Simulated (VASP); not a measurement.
Here is a VASP 6.6.1 calculation.

The input INCAR:

```
  PREC = Accurate
  ENCUT = 520
  EDIFF = 1E-6
  ISMEAR = 0
  SIGMA = 0.05
  LREAL = F
  LASPH = T
  NELM = 120
  ALGO = Normal
  ISIF = 2
  LWAVE = F
  LCHARG = F
  GGA = PE
  NBANDS = 55
  GGA_COMPAT = F
  NELMDL = -8
```

File KPOINTS:

```
regular mesh
0
Gamma
  2 2 1
```

File POSCAR:

```
B9HN10
1.0
    7.5300000000      0.0000000000      0.0000000000
   -3.7650000000      6.5211710000      0.0000000000
    0.0000000000      0.0000000000     11.0000000000
B N H
9 10 1
Direct
    0.0024516157      0.0095579460      0.0906932727
    0.0012555919      0.3426628438      0.0872252727
    0.0028456037      0.6736699590      0.0916642727
    0.3380357635      0.0093708630      0.0900794545
    0.3278673151      0.3397659715      0.0962711818
    0.3353312686      0.6760649276      0.0819262727
    0.6687746886      0.0102096694      0.0848549091
    0.6731162104      0.3366557939      0.1293716364
    0.6713632865      0.6827669448      0.0950959091
    0.2246615294      0.1202489553      0.0929357273
    0.2238925870      0.4533814556      0.0824703636
    0.2248677945      0.7867993340      0.0833146364
    0.5575036978      0.1172217382      0.0924153636
    0.5527902151      0.4582497530      0.1164600000
    0.5582001544      0.7871089410      0.0803500909
    0.8915902689      0.1198155975      0.0879386364
    0.8944382155      0.4542806806      0.0968396364
    0.8912304191      0.7865734544      0.0950860000
    0.5946363028      0.3902858858      0.2425665455
    0.7044712586      0.5249672183      0.2815321818
```

Potentials or basis: VASP PAW PBE potentials, release 64 (B, N, H).

Command:

```sh
$ cat potpaw_PBE.64/B/POTCAR potpaw_PBE.64/N/POTCAR potpaw_PBE.64/H/POTCAR > POTCAR
$ mpirun -np 1 vasp_std > vasp.out
```

Question: What does it give for the largest force?

Answer: 0.070 eV/Å.

Question: Estimate the band gap on the k mesh.

Answer: 3.43 eV.

Forces on the atoms (eV/Å):
```
B    0.004 -0.005  0.002
B    0.001 -0.007  0.001
B   -0.002  0.000 -0.003
B    0.000  0.001  0.001
B    0.007 -0.007 -0.007
B    0.004 -0.004  0.002
B    0.001 -0.002  0.004
B    0.018 -0.021 -0.046
B    0.002 -0.006 -0.003
N    0.002 -0.003 -0.003
N    0.001 -0.003  0.006
N    0.003 -0.006  0.006
N    0.001 -0.003  0.011
N   -0.017  0.007 -0.038
N    0.002 -0.003  0.012
N    0.002 -0.003  0.005
N    0.001 -0.002  0.003
N    0.003 -0.006  0.000
N   -0.025  0.039  0.052
H   -0.008  0.033 -0.005
```

Caveat: the k points lie up to 0.48 Å⁻¹ apart; there is no dipole correction, which matters where the two faces differ.

Cost: the PBE single point behind this (20 atoms in its input) took 5.8 min on one MPI rank of Intel Xeon 8481C. The host was shared, so the time is rough.
